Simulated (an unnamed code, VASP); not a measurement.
**Two plane-wave programs on CoSi**

```
Co Si
1.0
     4.47472    0.00000    0.00000
     0.00000    4.47472    0.00000
     0.00000    0.00000    4.47472
Co Si
4 4
Direct
  0.14361 0.14361 0.14361
  0.35639 0.85639 0.64361
  0.64361 0.35639 0.85639
  0.85639 0.64361 0.35639
  0.84278 0.84278 0.84278
  0.65722 0.15722 0.34278
  0.34278 0.65722 0.15722
  0.15722 0.34278 0.65722
```

Alike in both runs: functional PBE; k mesh 8 × 8 × 8; occupations gaussian, width 0.1 eV; no spin polarisation.

The unnamed code relaxed the structure, and its values are those at the end. VASP's run is a single point on that final structure, the one shown.

```csv
,VASP,unnamed code
version,VASP 6.6.1,unnamed code
potentials or method,"VASP PAW PBE potentials, release 64 (Co, Si)","scalar-relativistic, plane waves, PAW"
plane-wave cutoff (eV),520,420
valence electrons in the cell,52,84
```

|  | VASP | unnamed code | unnamed code less VASP |
| --- | --- | --- | --- |
| gap on the k mesh at the Fermi level (eV) | none | none | - |
| pressure (GPa) | -6.1 | -6.0 | +0.07 |
| rms of the force components (eV/Å) | 0.004 | 0.004 | +0.0001 |

A gap of «none» marks a metal or a gap that the smearing closes. The functional is the same, so the differences come from potentials, cutoffs and numerics. VASP's potentials hold 52 valence electrons a cell and the unnamed code's 84, so a difference there can come from the potentials and not from the codes. The unnamed code's warnings: stress scf threshold loose.

Cost of the runs:

|  | unnamed code | VASP |
| --- | --- | --- |
| wall time | 42 s | not given |
| run on | 2 threads | 1 core |
| processor | Intel Xeon Platinum 8259CL (Skylake/Cascade Lake) | AMD EPYC 9R45 (Zen 5) |
| launch command | `dft run input.yaml --threads 2 --pin off --max-ram 5120MiB --backend cpu --events-out ev --progress --plain --runs-dir out` | `mpirun -np 1 vasp_std > vasp.out` |

Each time is that of a single run on a host shared with other jobs, which can slow it. The unnamed code's time covers its whole relaxation, of 3 steps. The unnamed code was a development build.
